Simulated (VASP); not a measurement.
A run of VASP 6.6.1:

The input INCAR:

```
SYSTEM = TiB
ALGO = Normal
EDIFF = 1E-6
ENCUT = 520
GGA = PS
ISIF = 2
ISMEAR = 0
LASPH = .True.
LCHARG = .False.
LREAL = .False.
LWAVE = .False.
NBANDS = 23
NELM = 100
PREC = Accurate
SIGMA = 0.1
```

KPOINTS

```
k-points
0
Gamma
  12 12 10
  0 0 0
```

Contents of POSCAR:

```
TiB
1.0
    2.4533420114      2.4533420114      0.0000000000
   -2.4533420114      2.4533420114      0.0000000000
    0.1387819818      0.1387819818      4.9066840228
Ti B
2 2
Direct
    0.4931569471      0.0000000000      0.2501977314
   -0.0068430529      0.5000000000      0.7501977314
    0.0068430529      0.0000000000     -0.0001977314
    0.5068430529      0.5000000000      0.4998022686
```

Potentials or basis: VASP PAW PBE potentials, release 64 (Ti_sv, B).

Launch:

```console
$ cat potpaw_PBE.64/Ti_sv/POTCAR potpaw_PBE.64/B/POTCAR > POTCAR
$ mpirun -np 1 vasp_std > vasp.out
```

Hardware: 1 thread of Intel(R) Xeon(R) Platinum 8488C (Sapphire Rapids), with other jobs on the host.

Question: How long does it take, and how much memory?

Answer: Wall time 6.4 min on 1 thread of Intel(R) Xeon(R) Platinum 8488C (Sapphire Rapids) (shared host), peak memory 0.57 GiB. Counts: scf iterations 14, k points 434.
